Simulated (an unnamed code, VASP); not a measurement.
**AlNi: VASP beside the unnamed code**

```
Al Ni
1.0
     2.89272    0.00000    0.00000
     0.00000    2.89272    0.00000
     0.00000    0.00000    2.89272
Al Ni
1 1
Direct
  0.97234 0.97926 0.00000
  0.51271 0.50954 0.50000
```

Change from the starting cell: mode 4 frozen in at -0.080 Å and mode 5 at -0.060 Å (largest displacements).

Alike in both runs: task single point; functional PBE; k mesh 16 × 16 × 16; occupations gaussian, width 0.15 eV; no spin polarisation.

```csv
,VASP,unnamed code
version,VASP 6.6.1,unnamed code
potentials or method,"VASP PAW PBE potentials, release 64 (Al, Ni)","scalar-relativistic, plane waves, PAW"
plane-wave cutoff (eV),520,520
valence electrons in the cell,13,21
```

|  | VASP | unnamed code | unnamed code less VASP |
| --- | --- | --- | --- |
| gap on the k mesh at the Fermi level (eV) | none | none | - |
| pressure (GPa) | 1.4 | 1.4 | -0.07 |
| traceless stress, the component that is largest in VASP (GPa) | 1.42 | 1.41 | -0.013 |
| rms of the force components (eV/Å) | 0.496 | 0.493 | -0.0033 |

Atom by atom the forces differ by 0.003 eV/Å (rms over components). A gap of «none» marks a metal or a gap that the smearing closes. VASP's potentials hold 13 valence electrons a cell and the unnamed code's 21, so a difference there can come from the potentials and not from the codes.

Cost of the runs:

- unnamed code: 49 s of wall time on 2 threads of an Arm Neoverse N1, started by `dft run input.yaml --threads 2 --pin off --max-ram 4096MiB --backend cpu --events-out ev --progress --plain --runs-dir out`.

Each time is that of a single run on a shared host, so it is rough. A time includes anything else that the run computed. The unnamed code was a development build.
